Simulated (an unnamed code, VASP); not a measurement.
**Two plane-wave programs on Zn4SiN**

INCAR

```
SYSTEM = Zn4SiN
PREC = Accurate ; ENCUT = 600
EDIFF = 1E-6 ; ISMEAR = 0
SIGMA = 0.1 ; LREAL = .FALSE.
LASPH = .TRUE. ; NELM = 100
ALGO = Normal ; ISIF = 3
LWAVE = .FALSE. ; LCHARG = .FALSE.
GGA = PE ; IBRION = 2
NSW = 90 ; EDIFFG = -0.04
```

Contents of KPOINTS:

```
Automatic mesh
0
G
  4 4 4
  0 0 0
```

The input POSCAR:

```
Zn4SiN
1.0
    4.0202562200      0.0000000000      0.0000000000
    0.0000000000      4.0202562200      0.0000000000
    0.0000000000      0.0000000000      5.6977205900
Zn Si N
4 1 1
Direct
    0.5000000000      0.0000000000      0.7565800000
    0.0000000000      0.5000000000      0.2434200000
    0.5000000000      0.0000000000      0.2434200000
    0.0000000000      0.5000000000      0.7565800000
    0.5000000000      0.5000000000      0.5000000000
    0.0000000000      0.0000000000      0.0000000000
```

Input for the unnamed code:

```yaml
crystal:
  lattice:
    - [4.02025622, 0.0, 0.0]
    - [0.0, 4.02025622, 0.0]
    - [0.0, 0.0, 5.69772059]
  atoms:
    - { symbol: Zn, position: [0.5, 0.0, 0.75658] }
    - { symbol: Zn, position: [0.0, 0.5, 0.24342] }
    - { symbol: Zn, position: [0.5, 0.0, 0.24342] }
    - { symbol: Zn, position: [0.0, 0.5, 0.75658] }
    - { symbol: Si, position: [0.5, 0.5, 0.5] }
    - { symbol: "N", position: [0.0, 0.0, 0.0] }
basis:
  ecutwfc: 420
kpoints:
  mp_grid: { grid: [4, 4, 4] }
hamiltonian:
  xc: pbe
scf:
  occupations: { method: gaussian, width: 0.1 }
  lower_state_search: "off"
output:
  forces: true
  stress: true
  eigenvalues: true
relax:
  adjacent_minimum: "off"
  f_tol: 0.04
  max_steps: 70
  cell: { stress_tol: 0.4 }
```

Change from the starting cell: species swapped into the Na4SeS type (P4/mmm, No. 123).

Alike in both runs: task relaxation of cell and atoms; functional PBE; k mesh 4 × 4 × 4; occupations gaussian, width 0.1 eV; no spin polarisation.

|  | VASP | unnamed code |
| --- | --- | --- |
| version | VASP 6.6.1 | unnamed code |
| potentials or method | VASP PAW PBE potentials, release 64 (Zn, Si, N) | scalar-relativistic, plane waves, PAW |
| plane-wave cutoff (eV) | 600 | 420 |
| valence electrons in the cell | 57 | 57 |

```csv
,VASP,unnamed code,unnamed code less VASP
"gap on the k mesh at the Fermi level, each at its own relaxed structure (eV)",none,none,-
relaxed volume (Å³/atom),14.93,14.82,-0.105
relaxed length of the cell vector where the two differ most in proportion (Å),5.595,5.804,+0.2089
```

A gap of «none» marks a metal or a gap that the smearing closes.

The k mesh is coarse, so the values compare programs but aren't converged.

Wall times: PBE cell relaxation in the unnamed code, 14 s on one thread of Intel Xeon 6975P-C (Granite Rapids). The times give a sense of scale, and aren't a controlled comparison. The hosts were shared, so the times are rough. The unnamed code was a development build.
